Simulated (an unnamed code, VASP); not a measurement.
Al2InN3: VASP beside the unnamed code

```
Al In N
1.0
     4.93716   -2.69174    0.00000
     4.93716    2.69174    0.00000
     0.00000    0.00000    5.27106
Al In N
4 2 6
Direct
  0.00844 0.33486 0.99174
  0.66514 0.99156 0.99174
  0.99156 0.66514 0.49174
  0.33486 0.00844 0.49174
  0.32207 0.67793 0.98699
  0.67793 0.32207 0.48699
  0.03676 0.33363 0.35570
  0.66637 0.96324 0.35570
  0.96324 0.66637 0.85570
  0.33363 0.03676 0.85570
  0.29824 0.70176 0.40613
  0.70176 0.29824 0.90613
```

Change from the starting cell: volume 11.675 Å^3 an atom, stretch along b over the lengths across it, relative to the relaxed cell 0.9480.

Alike in both runs: task single point; functional PBE; k mesh 6 × 6 × 6; occupations gaussian, width 0.05 eV; no spin polarisation.

```csv
,VASP,unnamed code
version,VASP 6.6.1,unnamed code
potentials or method,"VASP PAW PBE potentials, release 64 (Al, In_d, N)","scalar-relativistic, plane waves, PAW"
plane-wave cutoff (eV),520,520
valence electrons in the cell,68,68
```

```tsv
	VASP	unnamed code	unnamed code less VASP
gap on the k mesh at the Fermi level (eV)	2.29	2.29	0.000
least direct gap on the mesh (eV)	2.29	2.29	0.000
pressure (GPa)	8.0	8.1	+0.05
traceless stress, the component that is largest in VASP (GPa)	11.84	11.78	-0.056
rms of the force components (eV/Å)	0.413	0.412	-0.0016
```

Atom by atom the forces differ by 0.009 eV/Å (rms over components).

Time and hardware:

- unnamed code: 11 s of wall time on 4 threads of an Arm Neoverse V1, started by `dft run input.yaml --threads 4 --pin off --max-ram 8192MiB --backend cpu --events-out ev --progress --plain --runs-dir out`.

Each time is that of a single run on a host shared with other jobs, which can slow it. A time includes anything else that the run computed. The unnamed code was a development build. These times show the scale of the cost.
